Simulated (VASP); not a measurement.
Here is a VASP 6.6.1 calculation.

The input INCAR:

```
PREC = Accurate
ENCUT = 520
EDIFF = 1E-6
ISMEAR = 0
SIGMA = 0.05
LREAL = F
LASPH = T
NELM = 150
ALGO = Normal
ISIF = 2
LWAVE = F
LCHARG = F
MAGMOM = 0 0 0
LORBIT = 11
LSORBIT = T
GGA_COMPAT = F
LORBMOM = T
LMAXMIX = 4
GGA = PE
IVDW = 12
NBANDS = 24
```

File KPOINTS:

```
Automatic mesh
0
Gamma
  20 20 20
```

Contents of POSCAR:

```
Tc
1.0
   -1.5401792770      1.5401792770      1.5401792770
    1.5401792770     -1.5401792770      1.5401792770
    1.5401792770      1.5401792770     -1.5401792770
Tc
1
Direct
    0.0000000000      0.0000000000      0.0000000000
```

Potentials or basis: VASP PAW PBE potentials, release 64 (Tc_pv).

Command:

```sh
$ cat potpaw_PBE.64/Tc_pv/POTCAR > POTCAR
$ mpirun -np 1 vasp_ncl > vasp.out
```

Estimate the pressure.

-7.7 GPa.

What does it give for the net moment?

0.00 μB per cell.

Moments on the atoms (μB; x, y, z):
```
Tc  0.00 0.00 0.00
```

Caveat: the cell stands under tension.

The PBE+D3(BJ) single point with spin-orbit coupling behind this needed 2.1 min (wall time) on one MPI rank of Intel Xeon Platinum 8488C (Sapphire Rapids). The host was shared with other jobs, which can slow a run.
